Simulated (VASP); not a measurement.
**InF (zincblende type): single point with PBEsol**

The system is InF (zincblende type).

```
In F
1.0
     0.00000    2.76645    2.76645
     2.76645    0.00000    2.76645
     2.76645    2.76645    0.00000
In F
1 1
Direct
  0.00000 0.00000 0.00000
  0.25000 0.25000 0.25000
```

| Quantity | Value |
| --- | --- |
| Program | VASP 6.6.1 |
| Task | single point |
| Functional | PBEsol |
| Potentials or basis | VASP PAW PBE potentials, release 64 (In_d, F) |
| Cutoff | 520 eV |
| k mesh | 14 × 14 × 14 |
| Occupations | fermi-dirac, width 0.08 eV |
| Spin | no spin polarisation |
| Dipole correction | no |
| k mesh for the DOS | 21 × 21 × 21 |
| Occupations for the DOS | tetrahedron |
| Further INCAR settings | ALGO = Normal; EDIFF = 1e-06 |

- Valence electrons inside the program's atomic spheres: In 11.25; F 6.05

Levels at points of the mesh, in eV from the valence-band top:
| k point | band 7 | band 8 | band 9 | band 10 | band 11 | band 12 | band 13 | band 14 |
| --- | --- | --- | --- | --- | --- | --- | --- | --- |
| (0.00, 0.00, 0.00) | -5.21 | -5.21 | -5.21 | -5.14 | 6.58 | 6.58 | 6.58 | 10.62 |

It took 2.8 min on 1 thread of Intel(R) Xeon(R) Processor (Emerald Rapids), on a shared host, peak memory 0.3 GiB.

Caveat: spin-orbit coupling is left out, which moves the levels of the heavy elements.
